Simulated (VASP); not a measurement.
# TiBrF3 (Pm-3m) in VASP: a series of runs

TiBrF3 is run at these levels: PBE; tasks: single point, relaxation of cell and atoms.

All numbers are computed with VASP 6.6.1; they aren't measurements. Logs are shortened: lines on timing, memory, paths and dates and some standing lists are left out, and cuts for length are marked.

### Step 1. The cell of the first run

Symmetry: Pm-3m, No. 221, cubic system. Conventional cell: a = 4.110 Å, b = 4.110 Å, c = 4.110 Å, α = 90.00°, β = 90.00°, γ = 90.00°. Ti (site symmetry m-3m) has 6 F at 2.05 Å within 2.7 Å. Within 3.8 Å of Br (site symmetry m-3m) lie 12 F at 2.91 Å and 8 Ti at 3.56 Å. Within 2.7 Å of F (site symmetry 4/mmm) lie 2 Ti at 2.05 Å.

The cell was generated, and may not be a known phase.

### Step 2. Single point, PBE, collinear spin

INCAR reads:

```
SYSTEM = TiBrF3
PREC = Accurate
ENCUT = 600
EDIFF = 1E-6
ISMEAR = 0
SIGMA = 0.15
LREAL = .FALSE.
LASPH = .TRUE.
NELM = 200
ALGO = Normal
ISIF = 2
LWAVE = .FALSE.
LCHARG = .TRUE.
ISPIN = 2
MAGMOM = 1 0 0 0 0
LORBIT = 11
LMAXMIX = 4
GGA = PE
LELF = .TRUE.
LVHAR = .TRUE.
NBANDS = 32
GGA_COMPAT = .FALSE.
```

KPOINTS reads:

```
Automatic mesh
0
G
  3 3 3
  0 0 0
```

POSCAR reads:

```
TiBrF3
1.0
    4.1096809275      0.0000000000      0.0000000000
    0.0000000000      4.1096809275      0.0000000000
    0.0000000000      0.0000000000      4.1096809275
Ti Br F
1 1 3
Direct
    0.0000000000      0.0000000000      0.0000000000
    0.5000000000      0.5000000000      0.5000000000
    0.5000000000      0.0000000000      0.0000000000
    0.0000000000      0.5000000000      0.0000000000
    0.0000000000      0.0000000000      0.5000000000
```

Potentials or basis: VASP PAW PBE potentials, release 64 (Ti_sv, Br, F).

Started as:

```sh
$ cat potpaw_PBE.64/Ti_sv/POTCAR potpaw_PBE.64/Br/POTCAR potpaw_PBE.64/F/POTCAR > POTCAR
$ mpirun -np 1 vasp_std > vasp.out
```

OUTCAR:

```text
SYSTEM = TiBrF3
   PREC = Accurate
   ENCUT = 600
   EDIFF = 1E-6
   ISMEAR = 0
   LREAL = .FALSE.
   LASPH = .TRUE.
   NELM = 200
   ISIF = 2
   ISPIN = 2
   LORBIT = 11
   GGA = PE

 ion  position               nearest neighbor table
   1  0.000  0.000  0.000-   3 2.05   4 2.05   5 2.05   5 2.05   4 2.05   3 2.05
   2  0.500  0.500  0.500-
   3  0.500  0.000  0.000-   1 2.05   1 2.05
   4  0.000  0.500  0.000-   1 2.05   1 2.05
   5  0.000  0.000  0.500-   1 2.05   1 2.05

  LATTYP: Found a simple cubic cell.
 ALAT       =     4.1096809275

  Lattice vectors:

 A1 = (   4.1096809275,   0.0000000000,   0.0000000000)
 A2 = (   0.0000000000,   4.1096809275,   0.0000000000)
 A3 = (   0.0000000000,   0.0000000000,   4.1096809275)

Analysis of symmetry for initial positions (statically):
=====================================================================
 Subroutine PRICEL returns:
 Original cell was already a primitive cell.

 Routine SETGRP: Setting up the symmetry group for a
 simple cubic supercell.

 Subroutine GETGRP returns: Found 48 space group operations
 (whereof 48 operations were pure point group operations)
 out of a pool of 48 trial point group operations.

The static configuration has the point symmetry O_h .

Analysis of symmetry for dynamics (positions and initial velocities):
=====================================================================
 Subroutine PRICEL returns:
 Original cell was already a primitive cell.

 Routine SETGRP: Setting up the symmetry group for a
 simple cubic supercell.

 Subroutine GETGRP returns: Found 48 space group operations
 (whereof 48 operations were pure point group operations)
 out of a pool of 48 trial point group operations.

The dynamic configuration has the point symmetry O_h .

Analysis of structural, dynamic, and magnetic symmetry:
=====================================================================
 Subroutine PRICEL returns:
 Original cell was already a primitive cell.

 Routine SETGRP: Setting up the symmetry group for a
 simple cubic supercell.

 Subroutine GETGRP returns: Found 48 space group operations
 (whereof 48 operations were pure point group operations)
 out of a pool of 48 trial point group operations.

The overall configuration has the point symmetry O_h .

 Subroutine INISYM returns: Found 48 space group operations
 (whereof 48 operations are pure point group operations),
 and found     1 'primitive' translations

----------------------------------------------------------------------------------------

                                     Primitive cell

  volume of cell :      69.4104

  direct lattice vectors                    reciprocal lattice vectors
     4.109680928  0.000000000  0.000000000     0.243327893  0.000000000  0.000000000
     0.000000000  4.109680928  0.000000000     0.000000000  0.243327893  0.000000000
     0.000000000  0.000000000  4.109680928     0.000000000  0.000000000  0.243327893

  length of vectors
     4.109680928  4.109680928  4.109680928     0.243327893  0.243327893  0.243327893

  position of ions in fractional coordinates (direct lattice)
     0.000000000  0.000000000  0.000000000
     0.500000000  0.500000000  0.500000000
     0.500000000  0.000000000  0.000000000
     0.000000000  0.500000000  0.000000000
     0.000000000  0.000000000  0.500000000

  ion indices of the primitive-cell ions
   primitive index   ion index
                 1           1
                 2           2
                 3           3
                 4           4
                 5           5

----------------------------------------------------------------------------------------

 KPOINTS: Automatic mesh

Automatic generation of k-mesh.
 Grid dimensions read from file:
 generate k-points for:    3    3    3

 Generating k-lattice:

  Cartesian coordinates                     Fractional coordinates (reciprocal lattice)
     0.081109298  0.000000000  0.000000000     0.333333333  0.000000000  0.000000000
     0.000000000  0.081109298  0.000000000     0.000000000  0.333333333  0.000000000
     0.000000000  0.000000000  0.081109298     0.000000000  0.000000000  0.333333333

  Length of vectors
     0.081109298  0.081109298  0.081109298

  Shift w.r.t. Gamma in fractional coordinates (k-lattice)
     0.000000000  0.000000000  0.000000000

 Subroutine IBZKPT returns following result:
 ===========================================

 Found      4 irreducible k-points:

 Following reciprocal coordinates:
            Coordinates               Weight
  0.000000  0.000000  0.000000      1.000000
  0.333333  0.000000  0.000000      6.000000
  0.333333  0.333333  0.000000     12.000000
  0.333333  0.333333  0.333333      8.000000
   k-points           NKPTS =      4   k-points in BZ     NKDIM =      4   number of bands    NBANDS=     32
   number of dos      NEDOS =    301   number of ions     NIONS =      5
   total plane-waves  NPLWV =  46656
   dimension x,y,z NGX =    36 NGY =   36 NGZ =   36
   dimension x,y,z NGXF=    72 NGYF=   72 NGZF=   72
   ions per type =               1   1   3
   NGX,Y,Z   is equivalent  to a cutoff of  14.56, 14.56, 14.56 a.u.
   NGXF,Y,Z  is equivalent  to a cutoff of  29.13, 29.13, 29.13 a.u.
 SYSTEM =  TiBrF3
   PREC   = accura    normal or accurate (medium, high low for compatibility)
   ISTART =      0    job   : 0-new  1-cont  2-samecut
   ICHARG =      2    charge: 1-file 2-atom 10-const
   ISPIN  =      2    spin polarized calculation?
   LNONCOLLINEAR =      F non collinear calculations
   LSORBIT =      F    spin-orbit coupling
   LASPH  =      T    aspherical Exc in radial PAW
   ENCUT  =  600.0 eV  44.10 Ry    6.64 a.u.   8.21  8.21  8.21*2*pi/ulx,y,z
   NELM   =    200;   NELMIN=  2; NELMDL= -5     # of ELM steps
   EDIFF  = 0.1E-05   stopping-criterion for ELM
   LREAL  =      F    real-space projection
   EDIFFG = 0.1E-04   stopping-criterion for IOM
   NSW    =      0    number of steps for IOM
   IBRION =     -1    ionic relax: 0-MD 1-quasi-New 2-CG
   NFREE  =      0    steps in history (QN), initial steepest desc. (CG)
   ISIF   =      2    stress and relaxation
   ISYM   =      2    0-nonsym 1-usesym 2-fastsym
   POTIM  = 0.5000    time-step for ionic-motion
   TEBEG  =    0.0;   TEEND  =   0.0 temperature during run
   PSTRESS=    0.0 pullay stress
   NELECT =      40.0000    total number of electrons
   NUPDOWN=      -1.0000    fix difference up-down
   EMIN   =  10.00;   EMAX   =-10.00  energy-range for DOS
   EFERMI =   0.00;   METHOD = LEGACY
   ISMEAR =     0;   SIGMA  =   0.15  broadening in eV -4-tet -1-fermi 0-gaus
   EFERMI_NEDOS =   21; number of points for ismear=-14 and -15
   IALGO  =     38    algorithm
   IMIX   =      4    mixing-type and parameters
     AMIX     =   0.40;   BMIX     =  1.00
     AMIX_MAG =   1.60;   BMIX_MAG =  1.00
  volume/ion in A,a.u.               =      13.88        93.68
  Fermi-wavevector in a.u.,A,eV,Ry     =   1.362344  2.574457 25.252150  1.855981
  Thomas-Fermi vector in A             =   2.488842
   LORBIT       =     11    0 simple, 1 ext, 2 COOP (PROOUT), +10 PAW based schemes
   GGA     = PE    functional components
   LHFCALC =     F    Hartree Fock is set to
   AEXX    =    0.0000 exact exchange contribution
   IVDW    =     0    specifies the selected vdW correction
   LEPSILON=     F    determine dielectric tensor
   LRPA    =     F    only Hartree local field effects (RPA)
 spin polarized calculation
 Gauss-broadening in eV      SIGMA  =   0.15
  energy-cutoff  :      600.00
  volume of cell :       69.41
 maximum number of plane-waves:      2329
 NGX is ok and might be reduce to    36

 number of electron      40.0000000 magnetization       1.0000000

 number of electron      39.9999980 magnetization      -0.1296464

 Free energy of the ion-electron system (eV)
  ---------------------------------------------------
  ext. energy  EPLUGINS =         0.00000000
  ---------------------------------------------------
  free energy    TOTEN  =       -25.91265101 eV

  energy without entropy =      -25.84214928  energy(sigma->0) =      -25.87740015

 E-fermi :   3.0629     XC(G=0): -10.2636

 val. band max:        3.0115956660   @ k =   0.3333   0.0000   0.0000
 cond. band min:       3.2642172892   @ k =   0.0000   0.0000   0.0000
 fundamental gap:      0.2526216232
 Fermi energy:         3.0628597479

 spin component 1

 k-point     1 :       0.0000    0.0000    0.0000
  band No.  band energies     occupation
      1     -56.0627      1.00000
      2     -32.2127      1.00000
      3     -32.2127      1.00000
      4     -32.2127      1.00000
      5     -20.9059      1.00000
      6     -20.5427      1.00000
[... 129 lines left out ...]
     31      16.0414      0.00000
     32      16.5086      0.00000
 Fermi energy:         3.0628597479

 spin component 2

 k-point     1 :       0.0000    0.0000    0.0000
  band No.  band energies     occupation
      1     -56.1768      1.00000
      2     -32.3261      1.00000
      3     -32.3261      1.00000
      4     -32.3261      1.00000
      5     -20.9037      1.00000
      6     -20.5391      1.00000
[... 129 lines left out ...]
     31      16.0348      0.00000
     32      16.4863      0.00000

------------------------ aborting loop because EDIFF is reached ----------------------------------------

  FORCE on cell =-STRESS in cart. coord.  units (eV):
  Direction    XX          YY          ZZ          XY          YZ          ZX
  --------------------------------------------------------------------------------------
  -------------------------------------------------------------------------------------
  Total       -0.7601724     -0.7601724     -0.7601724      0.0000000      0.0000000      0.0000000
  in kB      -17.5468174    -17.5468174    -17.5468174      0.0000000      0.0000000      0.0000000
  external PRESSURE =     -17.5468174 kB  Pullay stress =       0.0000000 kB

 VOLUME and BASIS-vectors are now :
 -----------------------------------------------------------------------------
  energy-cutoff  :      600.00
  volume of cell :       69.41
      direct lattice vectors                 reciprocal lattice vectors
     4.109680928  0.000000000  0.000000000     0.243327893  0.000000000  0.000000000
     0.000000000  4.109680928  0.000000000     0.000000000  0.243327893  0.000000000
     0.000000000  0.000000000  4.109680928     0.000000000  0.000000000  0.243327893

 POSITION                                       TOTAL-FORCE (eV/Angst)
 -----------------------------------------------------------------------------------
      0.00000      0.00000      0.00000         0.000000      0.000000      0.000000
      2.05484      2.05484      2.05484         0.000000      0.000000      0.000000
      2.05484      0.00000      0.00000         0.000000      0.000000      0.000000
      0.00000      2.05484      0.00000         0.000000      0.000000      0.000000
      0.00000      0.00000      2.05484         0.000000      0.000000      0.000000
 -----------------------------------------------------------------------------------
    total drift:                                0.000000      0.000000     -0.000000

  FREE ENERGIE OF THE ION-ELECTRON SYSTEM (eV)
  ---------------------------------------------------
  free  energy   TOTEN  =       -25.9126510091 eV

  energy  without entropy=      -25.8421492850  energy(sigma->0) =      -25.87740015

 total charge

# of ion       s       p       d       tot
------------------------------------------
    1        2.129   6.128   1.540   9.797
    2        1.632   3.191   0.010   4.833
    3        1.739   4.332   0.000   6.071
    4        1.739   4.332   0.000   6.071
    5        1.739   4.332   0.000   6.071
--------------------------------------------------
tot          8.977  22.316   1.550  32.843

 magnetization (x)

# of ion       s       p       d       tot
------------------------------------------
    1       -0.001  -0.001  -0.106  -0.107
    2       -0.000  -0.011  -0.000  -0.011
    3        0.000   0.002   0.000   0.002
    4        0.000   0.002   0.000   0.002
    5        0.000   0.002   0.000   0.002
--------------------------------------------------
tot         -0.001  -0.004  -0.106  -0.111
```

It took 78 s on 1 thread of Intel Xeon (Emerald Rapids), shared host; peak memory 0.25 GiB.

Results:

* Free energy: -25.9127 eV
* Pressure: -1.8 GPa
* Net moment: -0.13 μB per cell
* Site moments: Ti -0.11; Br -0.01; F +0.00 μB
* Valence electrons inside the program's atomic spheres: Ti 9.80; Br 4.83; F 6.07

Caveat: the k points lie up to 0.51 Å⁻¹ apart.

### Step 3. Relaxation of cell and atoms, PBE, collinear spin

This run uses another cell than the first one, of 15.04 Å³/atom.

INCAR reads:

```
SYSTEM = TiBrF3
PREC     = Accurate       ! precision mode
ENCUT    = 600            ! plane-wave cutoff, eV
EDIFF    = 1E-7           ! SCF threshold, eV
ISMEAR   = 0              ! smearing method
SIGMA    = 0.15           ! smearing width, eV
LREAL    = .FALSE.        ! projectors in reciprocal space
LASPH    = .TRUE.         ! aspherical terms in the spheres
NELM     = 200            ! most SCF steps
ALGO     = Normal         ! electronic algorithm
ISIF     = 3              ! what is computed and relaxed
LWAVE    = .FALSE.        ! write WAVECAR
LCHARG   = .FALSE.        ! write CHGCAR
ISPIN    = 2              ! spin polarisation
MAGMOM   = 1 0 0 0 0      ! initial moments
LORBIT   = 11             ! projections on sites
LMAXMIX  = 4              ! l up to which the mixer works
GGA      = PE             ! functional
IBRION   = 2              ! ionic algorithm
NSW      = 36             ! ionic steps
EDIFFG   = -0.08          ! ionic threshold
GGA_COMPAT= .FALSE.      
NELMIN   = 4
```

KPOINTS reads:

```
regular mesh
0
G
  3 3 3
  0 0 0
```

POSCAR reads:

```
TiBrF3
1.0
    4.2211441100      0.0000000000      0.0000000000
    0.0000000000      4.2211441100      0.0000000000
    0.0000000000      0.0000000000      4.2211441100
Ti Br F
1 1 3
Direct
    0.0000000000      0.0000000000      0.0000000000
    0.5000000000      0.5000000000      0.5000000000
    0.0000000000      0.5000000000      0.5000000000
    0.5000000000      0.0000000000      0.5000000000
    0.5000000000      0.5000000000      0.0000000000
```

Potentials or basis: VASP PAW PBE potentials, release 64 (Ti_sv, Br, F).

Started as:

```sh
$ cat potpaw_PBE.64/Ti_sv/POTCAR potpaw_PBE.64/Br/POTCAR potpaw_PBE.64/F/POTCAR > POTCAR
$ mpirun -np 1 vasp_std > vasp.out
```

OUTCAR:

```text
SYSTEM = TiBrF3
   PREC = Accurate
   ENCUT = 600
   EDIFF = 1E-7
   ISMEAR = 0
   LREAL = .FALSE.
   LASPH = .TRUE.
   NELM = 200
   ISIF = 3
   ISPIN = 2
   LORBIT = 11
   GGA = PE
   IBRION = 2
   NSW = 36
   EDIFFG = -0.08
   NELMIN = 4

 ion  position               nearest neighbor table
   1  0.000  0.000  0.000-
   2  0.500  0.500  0.500-   3 2.11   4 2.11   5 2.11   5 2.11   4 2.11   3 2.11
   3  0.000  0.500  0.500-   2 2.11   2 2.11
   4  0.500  0.000  0.500-   2 2.11   2 2.11
   5  0.500  0.500  0.000-   2 2.11   2 2.11

  LATTYP: Found a simple cubic cell.
 ALAT       =     4.2211441100

  Lattice vectors:

 A1 = (   4.2211441100,   0.0000000000,   0.0000000000)
 A2 = (   0.0000000000,   4.2211441100,   0.0000000000)
 A3 = (   0.0000000000,   0.0000000000,   4.2211441100)
[... 274 lines left out ...]
 fundamental gap:      0.0588934570
 Fermi energy:         1.7870316944

 spin component 1

 k-point     1 :       0.0000    0.0000    0.0000
  band No.  band energies     occupation
      1     -56.0501      1.00000
      2     -32.3392      1.00000
      3     -32.3392      1.00000
      4     -32.3392      1.00000
      5     -20.9058      1.00000
      6     -20.4359      1.00000
[... 101 lines left out ...]
     24       2.7691      0.00000
     25       2.7693      0.00000
 Fermi energy:         1.7870316944

 spin component 2

 k-point     1 :       0.0000    0.0000    0.0000
  band No.  band energies     occupation
      1     -56.3238      1.00000
      2     -32.6115      1.00000
      3     -32.6115      1.00000
      4     -32.6115      1.00000
      5     -20.8835      1.00000
      6     -20.4153      1.00000
[... 133 lines left out ...]
  FREE ENERGIE OF THE ION-ELECTRON SYSTEM (eV)
  ---------------------------------------------------
  free  energy   TOTEN  =       -15.8916673276 eV

  energy  without entropy=      -15.7200726811  energy(sigma->0) =      -15.80587000

 reached required accuracy - stopping structural energy minimisation

 total charge

# of ion       s       p       d       tot
------------------------------------------
    1        2.024   5.939   1.936   9.899
    2        1.691   2.876   0.071   4.637
    3        1.766   4.228   0.000   5.994
    4        1.766   4.228   0.000   5.994
    5        1.766   4.228   0.000   5.994
--------------------------------------------------
tot          9.012  21.498   2.007  32.517

 magnetization (x)

# of ion       s       p       d       tot
------------------------------------------
    1       -0.002  -0.001  -0.254  -0.258
    2        0.003   0.060   0.000   0.063
    3        0.000   0.011   0.000   0.011
    4        0.000   0.011   0.000   0.011
    5        0.000   0.011   0.000   0.011
--------------------------------------------------
tot          0.001   0.090  -0.254  -0.163
```

CONTCAR:

```text
TiBrF3
   1.00000000000000
     4.6032845970826717    0.0000000000000000   -0.0000000000000000
    -0.0000000000000000    4.6032845970826717    0.0000000000000000
     0.0000000000000000   -0.0000000000000000    4.6032845970826717
  Ti              Br              F
     1     1     3
Direct
     0.0000000000000000    0.0000000000000000    0.0000000000000000
     0.5000000000000000    0.5000000000000000    0.5000000000000000
     0.0000000000000000    0.5000000000000000    0.5000000000000000
     0.5000000000000000    0.0000000000000000    0.5000000000000000
     0.5000000000000000    0.5000000000000000    0.0000000000000000

  0.00000000E+00  0.00000000E+00  0.00000000E+00
  0.00000000E+00  0.00000000E+00  0.00000000E+00
  0.00000000E+00  0.00000000E+00  0.00000000E+00
  0.00000000E+00  0.00000000E+00  0.00000000E+00
  0.00000000E+00  0.00000000E+00  0.00000000E+00
```

It took 3.5 min on 1 thread of Intel Xeon 8481C, shared host; peak memory 0.25 GiB.

Results:

```
Free energy                                           : -15.8917 eV
Relaxed volume                                        : 19.51 Å³/atom
Relaxed cell                                          : a = 4.603 Å, b = 4.603 Å, c = 4.603 Å, α = 90.00°, β = 90.00°, γ = 90.00°
Space group after relaxing (to 0.1 Å)                 : Pm-3m (No. 221)
Energy gained by relaxing                             : 270.4 meV/atom
Ionic steps                                           : 3
Pressure after relaxing                               : -0.2 GPa
Net moment                                            : -0.18 μB per cell
Site moments                                          : Ti -0.26; Br +0.06; F +0.01 μB
Valence electrons inside the program's atomic spheres : Ti 9.90; Br 4.64; F 5.99
```

The path:
| step | energy change (eV) | largest force (eV/Å) | pressure (GPa) | volume (Å³) |
| --- | --- | --- | --- | --- |
| 1 | 0.0000 | 0.0000 | 20.94 | 75.21 |
| 2 | -1.3484 | 0.0000 | -0.79 | 98.71 |
| 3 | -1.3520 | 0.0000 | -0.21 | 97.54 |

Final structure:
```xyz
5
Lattice="4.6033 0.0000 0.0000 0.0000 4.6033 0.0000 0.0000 0.0000 4.6033" Properties=species:S:1:pos:R:3 pbc="T T T"
Ti    0.0000    0.0000    0.0000
Br    2.3016    2.3016    2.3016
F     0.0000    2.3016    2.3016
F     2.3016    0.0000    2.3016
F     2.3016    2.3016    0.0000
```

Levels at points of the mesh, in eV from the Fermi level:
Spin up:
```csv
k point,band 16,band 17,band 18,band 19,band 20,band 21,band 22,band 23,band 24,band 25
"(0.00, 0.00, 0.00)",-3.56,-3.56,-0.28,-0.28,0.16,0.91,0.91,0.91,1.67,1.67
```
Spin down:
```
           k point  band 17  band 18  band 19  band 20  band 21  band 22  band 23  band 24
(0.00, 0.00, 0.00)    -3.54    -0.06    -0.06    -0.06     0.12     0.52     0.52     1.73
```

Caveat: the k points lie up to 0.45 Å⁻¹ apart in the final cell; the volume moved by over 15 % at a fixed basis, so the end points are rough.
